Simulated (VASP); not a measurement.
Set up this calculation in VASP 6.6.1, as the native input.

- Task: single point
- Functional: PBEsol
- Potentials or basis: VASP PAW PBE potentials, release 64 (Sn_d)
- Cutoff: 500 eV
- k mesh: 8 × 8 × 3
- Occupations: fermi-dirac, width 0.1 eV
- Spin: no spin polarisation
- Dipole correction: no
- Further INCAR settings: ALGO = Normal; EDIFF = 1e-06; NBANDS = 21

The structure of Sn lies in POSCAR:

```
Sn
1.0
    3.3359115400      0.0000000000      0.0000000000
   -1.6679557700      2.8889841300      0.0000000000
    0.0000000000      0.0000000000     10.4920250000
Sn
2
Direct
    0.3333333333      0.6666666667      0.6402140000
    0.6666666667      0.3333333333      0.3597860000
```

These files were run (other wordings do the same):

INCAR

```
SYSTEM = Sn
PREC = Accurate
ENCUT = 500
EDIFF = 1E-6
ISMEAR = -1
SIGMA = 0.1
LREAL = .FALSE.
LASPH = .TRUE.
NELM = 120
ALGO = Normal
ISIF = 2
LWAVE = .FALSE.
LCHARG = .FALSE.
GGA = PS
NBANDS = 21
GGA_COMPAT = .FALSE.
```

KPOINTS

```
Automatic mesh
0
G
  8 8 3
  0 0 0
```

Potentials or basis: VASP PAW PBE potentials, release 64 (Sn_d).

The run is started by

```console
$ cat potpaw_PBE.64/Sn_d/POTCAR > POTCAR
$ mpirun -np 1 vasp_std > vasp.out
```

It gave:

```json
{
  "Pressure": "-2.9 GPa",
  "Largest force": "0.802 eV/Å",
  "Band gap on the k mesh": "zero (bands 14 and 15 overlap by 2.48 eV)"
}
```

Caveat: the PAW data sets were made with another functional, which shifts forces and pressure a little; spin-orbit coupling is left out, which moves the levels of the heavy elements.

Run time: 56 s on 1 thread of Intel Xeon 8259CL, with other jobs on the host, peak memory 0.21 GiB.
